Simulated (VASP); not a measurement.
# CoSi (P4/nmm) in VASP: single point with PBE

Aim: the single point of CoSi with PBE.

Program: VASP 6.6.1. These are calculated values, not measurements. Logs are shortened: lines on timing, memory, paths and dates and some standing lists are left out, and cuts for length are marked.

### 1 The cell of the first run

It takes space group P4/nmm (No. 129, tetragonal). Conventional cell: a = 3.643 Å, b = 3.643 Å, c = 3.290 Å, α = 90.00°, β = 90.00°, γ = 90.00°. Co (site symmetry 4mm) has 8 Si at 2.33 to 2.59 Å and 4 Co at 2.60 Å within 3.1 Å. Si (site symmetry -4m2) has 8 Co at 2.33 to 2.59 Å and 4 Si at 2.58 Å within 3.1 Å.

The cell was generated, and may not be a known phase.

### 2 Single point, PBE, collinear spin, ferromagnetic start

File INCAR:

```
PREC = Accurate ; ENCUT = 690
EDIFF = 1E-6 ; ISMEAR = 0
SIGMA = 0.1 ; LREAL = False
LASPH = True ; NELM = 200
ALGO = Normal ; ISIF = 2
LWAVE = False ; LCHARG = False
ISPIN = 2 ; MAGMOM = 3 3 0 0
LORBIT = 11 ; LMAXMIX = 4
GGA = PE ; NBANDS = 33
GGA_COMPAT = False
```

File KPOINTS:

```
regular mesh
0
Gamma
  6 6 6
```

File POSCAR:

```
CoSi
1.0
    3.6430842135      0.0000000000      0.0000000000
    0.0000000000      3.6430842135      0.0000000000
    0.0000000000      0.0000000000      3.2902463248
Co Si
2 2
Direct
    0.5000000000      0.0000000000      0.9412237986
    0.0000000000      0.5000000000      0.0587762014
    0.0000000000      0.0000000000      0.5000000000
    0.5000000000      0.5000000000      0.5000000000
```

Potentials or basis: VASP PAW PBE potentials, release 64 (Co_sv, Si).

Started as:

```sh
cat potpaw_PBE.64/Co_sv/POTCAR potpaw_PBE.64/Si/POTCAR > POTCAR
mpirun -np 1 vasp_std > vasp.out
```

OUTCAR:

```text
PREC = Accurate
   ENCUT = 690
   EDIFF = 1E-6
   ISMEAR = 0
   LREAL = False
   LASPH = True
   NELM = 200
   ISIF = 2
   ISPIN = 2
   LORBIT = 11
   GGA = PE

 ion  position               nearest neighbor table
   1  0.500  0.000  0.941-   3 2.33   4 2.33   4 2.33   3 2.33   4 2.59   3 2.59   3 2.59   4 2.59

   2  0.000  0.500  0.059-   3 2.33   4 2.33   3 2.33   4 2.33   3 2.59   3 2.59   4 2.59   4 2.59

   3  0.000  0.000  0.500-   1 2.33   2 2.33   2 2.33   1 2.33   4 2.58   4 2.58   4 2.58   4 2.58
                             2 2.59   2 2.59   1 2.59   1 2.59
   4  0.500  0.500  0.500-   1 2.33   2 2.33   1 2.33   2 2.33   3 2.58   3 2.58   3 2.58   3 2.58
                             2 2.59   2 2.59   1 2.59   1 2.59

  LATTYP: Found a simple tetragonal cell.
 ALAT       =     3.6430842135
 C/A-ratio  =     0.9031485774

  Lattice vectors:

 A1 = (   3.6430842135,   0.0000000000,   0.0000000000)
 A2 = (   0.0000000000,   3.6430842135,   0.0000000000)
 A3 = (   0.0000000000,   0.0000000000,   3.2902463248)

Analysis of symmetry for initial positions (statically):
=====================================================================
 Subroutine PRICEL returns:
 Original cell was already a primitive cell.

 Routine SETGRP: Setting up the symmetry group for a
 simple tetragonal supercell.

 Subroutine GETGRP returns: Found 16 space group operations
 (whereof  8 operations were pure point group operations)
 out of a pool of 16 trial point group operations.

The static configuration has the point symmetry D_2d.
 The point group associated with its full space group is D_4h.

Analysis of symmetry for dynamics (positions and initial velocities):
=====================================================================
 Subroutine PRICEL returns:
 Original cell was already a primitive cell.

 Routine SETGRP: Setting up the symmetry group for a
 simple tetragonal supercell.

 Subroutine GETGRP returns: Found 16 space group operations
 (whereof  8 operations were pure point group operations)
 out of a pool of 16 trial point group operations.

The dynamic configuration has the point symmetry D_2d.
 The point group associated with its full space group is D_4h.

Analysis of structural, dynamic, and magnetic symmetry:
=====================================================================
 Subroutine PRICEL returns:
 Original cell was already a primitive cell.

 Routine SETGRP: Setting up the symmetry group for a
 simple tetragonal supercell.

 Subroutine GETGRP returns: Found 16 space group operations
 (whereof  8 operations were pure point group operations)
 out of a pool of 16 trial point group operations.

The overall configuration has the point symmetry D_2d.
 The point group associated with its full space group is D_4h.

 Subroutine INISYM returns: Found 16 space group operations
 (whereof  8 operations are pure point group operations),
 and found     1 'primitive' translations

----------------------------------------------------------------------------------------

                                     Primitive cell

  volume of cell :      43.6684

  direct lattice vectors                    reciprocal lattice vectors
     3.643084213  0.000000000  0.000000000     0.274492694  0.000000000  0.000000000
     0.000000000  3.643084213  0.000000000     0.000000000  0.274492694  0.000000000
     0.000000000  0.000000000  3.290246325     0.000000000  0.000000000  0.303928612

  length of vectors
     3.643084213  3.643084213  3.290246325     0.274492694  0.274492694  0.303928612

  position of ions in fractional coordinates (direct lattice)
     0.500000000  0.000000000  0.941223799
     0.000000000  0.500000000  0.058776201
     0.000000000  0.000000000  0.500000000
     0.500000000  0.500000000  0.500000000

  ion indices of the primitive-cell ions
   primitive index   ion index
                 1           1
                 2           2
                 3           3
                 4           4

----------------------------------------------------------------------------------------

 KPOINTS: regular mesh

Automatic generation of k-mesh.
 Grid dimensions read from file:
 generate k-points for:    6    6    6

 Generating k-lattice:

  Cartesian coordinates                     Fractional coordinates (reciprocal lattice)
     0.045748782  0.000000000  0.000000000     0.166666667  0.000000000  0.000000000
     0.000000000  0.045748782  0.000000000     0.000000000  0.166666667  0.000000000
     0.000000000  0.000000000  0.050654769     0.000000000  0.000000000  0.166666667

  Length of vectors
     0.045748782  0.045748782  0.050654769

  Shift w.r.t. Gamma in fractional coordinates (k-lattice)
     0.000000000  0.000000000  0.000000000

 Subroutine IBZKPT returns following result:
 ===========================================

 Found     40 irreducible k-points:

 Following reciprocal coordinates:
            Coordinates               Weight
  0.000000  0.000000  0.000000      1.000000
  0.166667  0.000000  0.000000      4.000000
  0.333333  0.000000  0.000000      4.000000
  0.500000  0.000000  0.000000      2.000000
  0.166667  0.166667  0.000000      4.000000
  0.333333  0.166667  0.000000      8.000000
[... 16 lines left out ...]
  0.333333  0.000000  0.333333      8.000000
  0.500000  0.000000  0.333333      4.000000
 [... further k-points ...]
   k-points           NKPTS =     40   k-points in BZ     NKDIM =     40   number of bands    NBANDS=     33
   number of dos      NEDOS =    301   number of ions     NIONS =      4
   total plane-waves  NPLWV =  28672
   dimension x,y,z NGX =    32 NGY =   32 NGZ =   28
   dimension x,y,z NGXF=    64 NGYF=   64 NGZF=   56
   ions per type =               2   2
   NGX,Y,Z   is equivalent  to a cutoff of  14.60, 14.60, 14.15 a.u.
   NGXF,Y,Z  is equivalent  to a cutoff of  29.21, 29.21, 28.30 a.u.
 SYSTEM =  unknown system
   PREC   = accura    normal or accurate (medium, high low for compatibility)
   ISTART =      0    job   : 0-new  1-cont  2-samecut
   ICHARG =      2    charge: 1-file 2-atom 10-const
   ISPIN  =      2    spin polarized calculation?
   LNONCOLLINEAR =      F non collinear calculations
   LSORBIT =      F    spin-orbit coupling
   LASPH  =      T    aspherical Exc in radial PAW
   ENCUT  =  690.0 eV  50.71 Ry    7.12 a.u.   7.80  7.80  7.05*2*pi/ulx,y,z
   NELM   =    200;   NELMIN=  2; NELMDL= -5     # of ELM steps
   EDIFF  = 0.1E-05   stopping-criterion for ELM
   LREAL  =      F    real-space projection
   EDIFFG = 0.1E-04   stopping-criterion for IOM
   NSW    =      0    number of steps for IOM
   IBRION =     -1    ionic relax: 0-MD 1-quasi-New 2-CG
   NFREE  =      0    steps in history (QN), initial steepest desc. (CG)
   ISIF   =      2    stress and relaxation
   ISYM   =      2    0-nonsym 1-usesym 2-fastsym
   POTIM  = 0.5000    time-step for ionic-motion
   TEBEG  =    0.0;   TEEND  =   0.0 temperature during run
   PSTRESS=    0.0 pullay stress
   NELECT =      42.0000    total number of electrons
   NUPDOWN=      -1.0000    fix difference up-down
   EMIN   =  10.00;   EMAX   =-10.00  energy-range for DOS
   EFERMI =   0.00;   METHOD = LEGACY
   ISMEAR =     0;   SIGMA  =   0.10  broadening in eV -4-tet -1-fermi 0-gaus
   EFERMI_NEDOS =   21; number of points for ismear=-14 and -15
   IALGO  =     38    algorithm
   IMIX   =      4    mixing-type and parameters
     AMIX     =   0.40;   BMIX     =  1.00
     AMIX_MAG =   1.60;   BMIX_MAG =  1.00
  volume/ion in A,a.u.               =      10.92        73.67
  Fermi-wavevector in a.u.,A,eV,Ry     =   1.615979  3.053757 35.530082  2.611387
  Thomas-Fermi vector in A             =   2.710639
   LORBIT       =     11    0 simple, 1 ext, 2 COOP (PROOUT), +10 PAW based schemes
   GGA     = PE    functional components
   LHFCALC =     F    Hartree Fock is set to
   AEXX    =    0.0000 exact exchange contribution
   IVDW    =     0    specifies the selected vdW correction
   LEPSILON=     F    determine dielectric tensor
   LRPA    =     F    only Hartree local field effects (RPA)
 spin polarized calculation
 Gauss-broadening in eV      SIGMA  =   0.10
  energy-cutoff  :      690.00
  volume of cell :       43.67
 maximum number of plane-waves:      1816
 NGX is ok and might be reduce to    32

 number of electron      42.0000071 magnetization       0.0165448

 number of electron      42.0000070 magnetization      -0.0003045

 Free energy of the ion-electron system (eV)
  ---------------------------------------------------
  ext. energy  EPLUGINS =         0.00000000
  ---------------------------------------------------
  free energy    TOTEN  =       -26.72496946 eV

  energy without entropy =      -26.71435764  energy(sigma->0) =      -26.71966355

 E-fermi :  13.2436     XC(G=0): -13.0894

 val. band max:       13.2377074872   @ k =   0.3333   0.3333   0.0000
 cond. band min:      13.2756037568   @ k =   0.1667   0.0000   0.0000
 fundamental gap:      0.0378962696
 Fermi energy:        13.2435602960

 spin component 1

 k-point     1 :       0.0000    0.0000    0.0000
  band No.  band energies     occupation
      1     -81.8159      1.00000
      2     -81.7951      1.00000
      3     -45.1738      1.00000
      4     -45.1738      1.00000
      5     -45.1151      1.00000
      6     -45.0983      1.00000
[... 25 lines left out ...]
     32      25.1124      0.00000
     33      25.1124      0.00000

 k-point     2 :       0.1667    0.0000    0.0000
  band No.  band energies     occupation
      1     -81.8145      1.00000
      2     -81.7964      1.00000
      3     -45.1687      1.00000
      4     -45.1676      1.00000
      5     -45.1133      1.00000
      6     -45.1015      1.00000
[... 25 lines left out ...]
     32      25.2623      0.00000
     33      25.4620      0.00000
[... 754 lines left out ...]
     32      25.3385      0.00000
     33      28.3435      0.00000

 k-point    24 :       0.5000    0.0000    0.3333
  band No.  band energies     occupation
      1     -81.8052      1.00000
      2     -81.8052      1.00000
      3     -45.1346      1.00000
      4     -45.1346      1.00000
      5     -45.1247      1.00000
      6     -45.1247      1.00000
[... 25 lines left out ...]
     32      24.5887      0.00000
     33      27.2516      0.00000

 [... further k-points ...]

 spin component 2

 k-point     1 :       0.0000    0.0000    0.0000
  band No.  band energies     occupation
      1     -81.8162      1.00000
      2     -81.7953      1.00000
      3     -45.1744      1.00000
      4     -45.1744      1.00000
      5     -45.1147      1.00000
      6     -45.0979      1.00000
[... 25 lines left out ...]
     32      25.1122      0.00000
     33      25.1126      0.00000

 k-point     2 :       0.1667    0.0000    0.0000
  band No.  band energies     occupation
      1     -81.8148      1.00000
      2     -81.7967      1.00000
      3     -45.1693      1.00000
      4     -45.1681      1.00000
      5     -45.1129      1.00000
      6     -45.1012      1.00000
[... 25 lines left out ...]
     32      25.2621      0.00000
     33      25.4620      0.00000
[... 754 lines left out ...]
     32      25.3385      0.00000
     33      28.3129      0.00000

 k-point    24 :       0.5000    0.0000    0.3333
  band No.  band energies     occupation
      1     -81.8054      1.00000
      2     -81.8054      1.00000
      3     -45.1349      1.00000
      4     -45.1349      1.00000
      5     -45.1252      1.00000
      6     -45.1252      1.00000
[... 25 lines left out ...]
     32      24.5887      0.00000
     33      27.2515      0.00000

 [... further k-points ...]

------------------------ aborting loop because EDIFF is reached ----------------------------------------

  FORCE on cell =-STRESS in cart. coord.  units (eV):
  Direction    XX          YY          ZZ          XY          YZ          ZX
  --------------------------------------------------------------------------------------
  -------------------------------------------------------------------------------------
  Total       -0.2006460     -0.2006460     -0.2062501      0.0000000      0.0000000      0.0000000
  in kB       -7.3616341     -7.3616341     -7.5672466      0.0000000      0.0000000      0.0000000
  external PRESSURE =      -7.4301716 kB  Pullay stress =       0.0000000 kB

 VOLUME and BASIS-vectors are now :
 -----------------------------------------------------------------------------
  energy-cutoff  :      690.00
  volume of cell :       43.67
      direct lattice vectors                 reciprocal lattice vectors
     3.643084213  0.000000000  0.000000000     0.274492694  0.000000000  0.000000000
     0.000000000  3.643084213  0.000000000     0.000000000  0.274492694  0.000000000
     0.000000000  0.000000000  3.290246325     0.000000000  0.000000000  0.303928612

 POSITION                                       TOTAL-FORCE (eV/Angst)
 -----------------------------------------------------------------------------------
      1.82154      0.00000      3.09686        -0.000000      0.000000      0.020589
      0.00000      1.82154      0.19339         0.000000      0.000000     -0.020589
      0.00000      0.00000      1.64512        -0.000000      0.000000      0.000000
      1.82154      1.82154      1.64512        -0.000000     -0.000000      0.000000
 -----------------------------------------------------------------------------------
    total drift:                                0.000000      0.000000     -0.000000

  FREE ENERGIE OF THE ION-ELECTRON SYSTEM (eV)
  ---------------------------------------------------
  free  energy   TOTEN  =       -26.7249694602 eV

  energy  without entropy=      -26.7143576448  energy(sigma->0) =      -26.71966355

 total charge

# of ion       s       p       d       tot
------------------------------------------
    1        2.225   6.125   6.883  15.233
    2        2.225   6.125   6.883  15.233
    3        0.704   0.891   0.000   1.594
    4        0.704   0.891   0.000   1.594
--------------------------------------------------
tot          5.858  14.031  13.766  33.655

 magnetization (x)

# of ion       s       p       d       tot
------------------------------------------
    1        0.000  -0.000  -0.000  -0.000
    2        0.000  -0.000  -0.000  -0.000
    3       -0.000  -0.000   0.000  -0.000
    4       -0.000  -0.000   0.000  -0.000
--------------------------------------------------
tot         -0.000  -0.000  -0.000  -0.000
```

Run time: 81 s. Hardware: 1 thread of Intel Xeon Platinum 8488C (Sapphire Rapids), shared host; peak memory 0.26 GiB.

Results:

* Free energy: -26.7250 eV
* Pressure: -0.7 GPa
* Largest force: 0.021 eV/Å
* Band gap on the k mesh: zero (filled and empty bands overlap)
* Net moment: 0.00 μB per cell
* Valence electrons inside the program's atomic spheres: Co 15.23; Si 1.59

Forces on the atoms (eV/Å):
```
Co   0.000  0.000  0.021
Co   0.000  0.000 -0.021
Si   0.000  0.000  0.000
Si   0.000  0.000  0.000
```

Levels at points of the mesh, in eV from the Fermi level:
Spin up:
```tsv
k point	band 17	band 18	band 19	band 20	band 21	band 22	band 23	band 24	band 25	band 26
(0.00, 0.00, 0.00)	-2.60	-1.30	-1.30	-1.16	-0.90	-0.11	2.13	3.45	4.73	6.01
(0.50, 0.00, 0.00)	-2.16	-2.16	-1.68	-1.68	1.06	1.06	2.69	2.69	3.29	3.29
(0.50, 0.50, 0.00)	-1.75	-1.75	-1.38	-1.38	0.16	0.16	5.72	5.72	5.77	5.77
(0.00, 0.00, 0.50)	-1.86	-1.38	-1.05	-0.21	0.43	1.20	2.22	2.22	2.62	2.62
(0.50, 0.00, 0.50)	-1.67	-1.67	-1.59	-1.59	-0.91	-0.91	3.26	3.26	3.39	3.39
(0.50, 0.50, 0.50)	-1.65	-1.65	-1.45	-1.45	-1.13	-1.13	1.11	1.11	1.99	1.99
```
Spin down:
| k point | band 18 | band 19 | band 20 | band 21 | band 22 | band 23 | band 24 | band 25 |
| --- | --- | --- | --- | --- | --- | --- | --- | --- |
| (0.00, 0.00, 0.00) | -1.30 | -1.30 | -1.16 | -0.90 | -0.11 | 2.13 | 3.45 | 4.73 |
| (0.50, 0.00, 0.00) | -2.16 | -1.68 | -1.68 | 1.06 | 1.06 | 2.69 | 2.69 | 3.29 |
| (0.50, 0.50, 0.00) | -1.75 | -1.38 | -1.38 | 0.16 | 0.16 | 5.72 | 5.72 | 5.77 |
| (0.00, 0.00, 0.50) | -1.38 | -1.05 | -0.21 | 0.43 | 1.20 | 2.22 | 2.22 | 2.62 |
| (0.50, 0.00, 0.50) | -1.67 | -1.59 | -1.59 | -0.91 | -0.91 | 3.26 | 3.26 | 3.39 |
| (0.50, 0.50, 0.50) | -1.65 | -1.45 | -1.45 | -1.13 | -1.13 | 1.11 | 1.11 | 1.99 |

Caveat: the moments typed at the start vanished in this run.

The gap in the log of VASP goes by the Fermi energy; the results here count the filled bands.